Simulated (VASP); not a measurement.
Runs of VASP 6.6.1 on SnSe2. The structure is that of space group P-3m1 (No. 164), or close to it. The cells are those of the table. 

```csv
cell,gap on the mesh (eV),pressure (GPa),largest force (eV/Å)
"a = 3.744, b = 3.744, c = 6.984 Å, angles 90.0, 90.0, 120.0°, 3 atoms",none,(a),1.56
"a = 3.792, b = 3.792, c = 5.361 Å, angles 90.0, 90.0, 120.0°, 3 atoms",-,13.0,1.78
"a = 3.696, b = 3.696, c = 6.010 Å, angles 90.0, 90.0, 120.0°, 3 atoms",0.49,6.2,0.47
"a = 3.792, b = 3.792, c = 5.685 Å, angles 90.0, 90.0, 120.0°, 3 atoms",0.25,6.7,(b)
"a = 3.648, b = 3.648, c = 6.010 Å, angles 90.0, 90.0, 120.0°, 3 atoms",0.47,8.8,0.66
```

Alike in all rows: task single point; level PBE+D3(BJ); potentials or basis VASP PAW PBE potentials, release 64 (Sn_d, Se); no spin polarisation; k mesh 12 × 12 × 6; cutoff (eV) 500; smearing gaussian 0.03 eV.

**Question.** Estimate the missing entries.

**Answer.** (a) -4.9; (b) 0.95.

Caveats: spin-orbit coupling is left out, which moves the levels of the heavy elements; forces of over 1 eV/Å act on the atoms, so gaps and moduli don't describe the material at rest (some runs); pairwise dispersion overbinds metals, which lowers pressure and volume (some runs).

A k mesh can miss the band edges, and the runs leave out spin-orbit coupling on Se, Sn.

A gap of «none» marks levels without a gap at the run's occupations.

Timing: 5 timed runs behind this (PBE+D3(BJ) single point; inputs of 3 atoms) needed 65 s to 1.7 min of wall time each (median 96 s), on one MPI rank of Intel Xeon 6975P-C (Granite Rapids) or Intel Xeon Platinum 8488C (Sapphire Rapids). Launch command: `mpirun -np 1 vasp_std > vasp.out`. The hosts were shared, so the times are rough.
